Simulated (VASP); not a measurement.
# Al36CN36O in VASP: further runs, part 2 of 2

VASP 6.6.1.

## 3. Single point, PBE

Contents of INCAR:

```
SYSTEM = Al36CN36O
  PREC = Accurate
  ENCUT = 520
  EDIFF = 1E-6
  ISMEAR = 0
  SIGMA = 0.03
  LREAL = Auto
  LASPH = .True.
  NELM = 120
  ALGO = Normal
  ISIF = 2
  LWAVE = .False.
  LCHARG = .True.
  GGA = PE
  LELF = .True.
  LVHAR = .True.
  NBANDS = 192
  GGA_COMPAT = .False.
  NELMDL = -8
```

Contents of KPOINTS:

```
Automatic mesh
0
Gamma
  1 1 1
  0 0 0
```

Contents of POSCAR:

```
Al36CN36O
1.0
    9.3360000000      0.0000000000      0.0000000000
    0.0000000000      9.9640000000      0.0000000000
    0.0000000000      0.0000000000     21.7884991320
Al N C O
36 36 1 1
Direct
    0.1666666700      0.0000000000      0.1147394300
    0.0000000000      0.2500000000      0.1559702200
    0.0000440500      0.0051443200      0.2392503800
    0.1678455900      0.2563773700      0.2788050300
    0.1639111400      0.0034780100      0.3638672500
    0.0002804400      0.2682156900      0.3909331100
    0.1666666700      0.5000000000      0.1147394300
    0.0000000000      0.7500000000      0.1559702200
    0.0001361200      0.5045394400      0.2394659300
    0.1669223500      0.7545389200      0.2782140300
    0.1691498300      0.4998444400      0.3661295600
    0.0001921800      0.7665057900      0.3915424700
    0.5000000000      0.0000000000      0.1147394300
    0.3333333300      0.2500000000      0.1559702200
    0.3333347500      0.0052720400      0.2390180300
    0.4988219400      0.2563741200      0.2788051600
    0.5027598400      0.0034759500      0.3638694000
    0.3333331400      0.2588429700      0.3989463300
    0.5000000000      0.5000000000      0.1147394300
    0.3333333300      0.7500000000      0.1559702200
    0.3333341600      0.5046206300      0.2393531200
    0.4997446500      0.7545420800      0.2782141000
    0.4975131900      0.4998452800      0.3661277500
    0.3333326000      0.7693114000      0.3923710500
    0.8333333300      0.0000000000      0.1147394300
    0.6666666700      0.2500000000      0.1559702200
    0.6666213000      0.0051452800      0.2392502800
    0.8333307000      0.2552671500      0.2780226200
    0.8333303300      0.0017901300      0.3657879000
    0.6663843900      0.2682280900      0.3909337300
    0.8333333300      0.5000000000      0.1147394300
    0.6666666700      0.7500000000      0.1559702200
    0.6665302500      0.5045383700      0.2394663100
    0.8333336000      0.7558466100      0.2781340200
    0.8333365400      0.5018021100      0.3653544000
    0.6664769500      0.7664915500      0.3915427300
    0.1666666700      0.1885000000      0.1147394300
    0.0000000000      0.4385000000      0.1559702200
    0.0006617000      0.1949895100      0.2402307800
    0.1668813100      0.4463260300      0.2789929800
    0.1660962400      0.1928843400      0.3623069200
    0.0001855000      0.4446627500      0.4008716300
    0.1666666700      0.6885000000      0.1147394300
    0.0000000000      0.9385000000      0.1559702200
   -0.0000114600      0.6947157700      0.2403007500
    0.1671483200      0.9446842100      0.2787610300
    0.1684171300      0.6930679700      0.3635779700
    0.0004593400      0.9430401600      0.4011211600
    0.5000000000      0.1885000000      0.1147394300
    0.3333333300      0.4385000000      0.1559702200
    0.3333343600      0.1947422800      0.2399871200
    0.4997863400      0.4463222800      0.2789929700
    0.5005744600      0.1928838400      0.3623103500
    0.3333338400      0.4391283400      0.4018629700
    0.5000000000      0.6885000000      0.1147394300
    0.3333333300      0.9385000000      0.1559702200
    0.3333338600      0.6945816600      0.2400956000
    0.4995192600      0.9446875200      0.2787613700
    0.4982462100      0.6930664500      0.3635766600
    0.3333333000      0.9487542500      0.4018202400
    0.8333333300      0.1885000000      0.1147394300
    0.6666666700      0.4385000000      0.1559702200
    0.6660025100      0.1949896200      0.2402304700
    0.8333327900      0.4453086200      0.2787997000
    0.8333274600      0.1925216000      0.3629678000
    0.6664791300      0.4446756600      0.4008716800
    0.8333333300      0.6885000000      0.1147394300
    0.6666666700      0.9385000000      0.1559702200
    0.6666780400      0.6947156000      0.2403013700
    0.8333329800      0.9458225400      0.2789681200
    0.8333372500      0.6926293700      0.3628071700
    0.6662092000      0.9430270600      0.4011202500
    0.3333447700      0.1183537300      0.4735096100
    0.3333418400      0.0767286200      0.5225705400
```

Potentials or basis: VASP PAW PBE potentials, release 64 (Al, N, C, O).

On the command line:

```console
$ cat potpaw_PBE.64/Al/POTCAR potpaw_PBE.64/N/POTCAR potpaw_PBE.64/C/POTCAR potpaw_PBE.64/O/POTCAR > POTCAR
$ mpirun -np 1 vasp_gam > vasp.out
```

Run time: 16 min. Hardware: 1 thread of Intel Xeon Platinum 8559C (Emerald Rapids), shared host; peak memory 1.7 GiB.

The run converged. Its results:

```yaml
Free_energy: -522.4817 eV
Largest_force: 2.508 eV/Å
Band_gap_on_the_k_mesh: 1.53 eV
```

Forces in eV/Å, atoms in the order of the input:
```
Al   0.003  1.542  1.966
Al   0.026 -1.208 -1.628
Al   0.000 -0.002 -0.029
Al  -0.003  0.000  0.021
Al  -0.003  0.003  0.083
Al  -0.009 -0.010  0.082
Al   0.004  1.510  2.000
Al   0.006 -1.229 -1.652
Al   0.000 -0.002 -0.031
Al   0.002  0.000  0.024
Al   0.003  0.013  0.087
Al  -0.003 -0.020  0.085
Al   0.001  1.542  1.960
Al  -0.004 -1.211 -1.654
Al  -0.002 -0.001 -0.029
Al   0.006  0.000  0.022
Al   0.004  0.005  0.081
Al  -0.002 -0.023  0.104
Al  -0.001  1.510  1.994
Al  -0.004 -1.225 -1.680
Al  -0.004  0.002 -0.030
Al   0.000 -0.001  0.026
Al   0.008  0.013  0.088
Al  -0.002 -0.015  0.085
Al  -0.005  1.535  1.978
Al  -0.023 -1.209 -1.630
Al   0.003 -0.001 -0.028
Al  -0.001  0.001  0.025
Al  -0.002  0.011  0.085
Al   0.011 -0.010  0.079
Al  -0.005  1.509  2.003
Al  -0.003 -1.229 -1.654
Al   0.002  0.001 -0.029
Al  -0.002  0.002  0.026
Al  -0.001  0.011  0.085
Al   0.004 -0.015  0.084
N   -0.005 -0.541  0.521
N    0.002  0.227 -1.140
N    0.001  0.001 -0.014
N   -0.001  0.000  0.011
N   -0.001 -0.006  0.039
N   -0.001  0.017  0.048
N   -0.004 -0.503  0.547
N    0.003  0.208 -1.112
N   -0.001 -0.001 -0.014
N    0.000  0.000  0.012
N   -0.002 -0.010  0.043
N   -0.004  0.011  0.045
N    0.004 -0.541  0.521
N   -0.001  0.222 -1.161
N    0.000  0.001 -0.015
N    0.000  0.000  0.011
N    0.000 -0.006  0.038
N   -0.001  0.014  0.043
N    0.003 -0.503  0.547
N   -0.001  0.198 -1.149
N    0.000 -0.001 -0.014
N    0.000 -0.001  0.012
N    0.001 -0.010  0.043
N   -0.001  0.008  0.045
N    0.000 -0.537  0.538
N   -0.002  0.227 -1.140
N   -0.001  0.000 -0.014
N   -0.001  0.000  0.012
N    0.000 -0.008  0.044
N    0.001  0.017  0.048
N    0.000 -0.496  0.554
N   -0.004  0.208 -1.112
N    0.000  0.000 -0.014
N   -0.001 -0.001  0.011
N    0.000 -0.008  0.043
N    0.003  0.011  0.045
C    0.007  0.323 -0.779
O    0.001 -0.315  0.859
```

Levels at points of the mesh, in eV from the valence-band top:
```csv
k point,band 145,band 146,band 147,band 148,band 149,band 150,band 151,band 152,band 153,band 154
"(0.00, 0.00, 0.00)",-0.18,-0.09,-0.04,-0.03,0.00,1.53,1.81,2.30,2.57,2.57
```

Caveat: the k points lie up to 0.67 Å⁻¹ apart.
